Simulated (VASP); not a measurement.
Mg14InO16 (a cell with a defect), 31 atoms in the cell. The cell holds a defect, 31 atoms: a = 7.369 Å, b = 7.369 Å, c = 7.369 Å, α = 109.47°, β = 109.47°, γ = 109.47°. 

```yaml
Program: VASP 6.6.1
Task: single point
Functional: PBE
Potentials_or_basis: VASP PAW PBE potentials, release 64 (In_d, Mg, O)
Cutoff: 520 eV
k_mesh: 1 × 1 × 1, shifted
Occupations: fermi-dirac, width 0.01 eV
Spin: no spin polarisation
Dipole_correction: no
Charge: -1
Further_INCAR_settings: LREAL = Auto; ALGO = Normal; EDIFF = 1e-06; NBANDS = 90; NELECT = 138.0
```

Potentials or basis: VASP PAW PBE potentials, release 64 (In_d, Mg, O).

Command:

```sh
$ cat potpaw_PBE.64/In_d/POTCAR potpaw_PBE.64/Mg/POTCAR potpaw_PBE.64/O/POTCAR > POTCAR
$ mpirun -np 1 vasp_std > vasp.out
```

Hardware: 1 thread of Intel(R) Xeon(R) Processor (Emerald Rapids), with other jobs on the host.

Task: Estimate the wall time of this run.

Result: It took 99 s on 1 thread of Intel(R) Xeon(R) Processor (Emerald Rapids), with other jobs on the host, peak memory 0.42 GiB. Counts: scf iterations 17, k points 1.
